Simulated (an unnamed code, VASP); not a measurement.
## One calculation of Ge, two programs

```
Ge
1.0
     5.35904    0.00000    0.00000
     0.00000    5.35904    0.00000
     0.00000    0.00000    5.35904
Ge
8
Direct
  0.00000 0.00000 0.00000
  0.50000 0.50000 0.50000
  0.25000 0.00000 0.50000
  0.75000 0.00000 0.50000
  0.50000 0.25000 0.00000
  0.50000 0.75000 0.00000
  0.00000 0.50000 0.25000
  0.00000 0.50000 0.75000
```

Alike in both runs: task relaxation of cell and atoms; functional PBE; k mesh 5 × 5 × 5; occupations fermi-dirac, width 0.1 eV; no spin polarisation.

|  | VASP | unnamed code |
| --- | --- | --- |
| version | VASP 6.6.1 | unnamed code |
| potentials or method | VASP PAW PBE potentials, release 64 (Ge_d) | plane waves (420 eV) with PAW, scalar-relativistic |
| plane-wave cutoff (eV) | 600 | 420 |
| valence electrons in the cell | 112 | 112 |

```tsv
	VASP	unnamed code	unnamed code less VASP
relaxed volume (Å³/atom)	19.97	19.93	-0.036
relaxed length of the cell vector where the two differ most in proportion (Å)	5.426	5.423	-0.0033
```
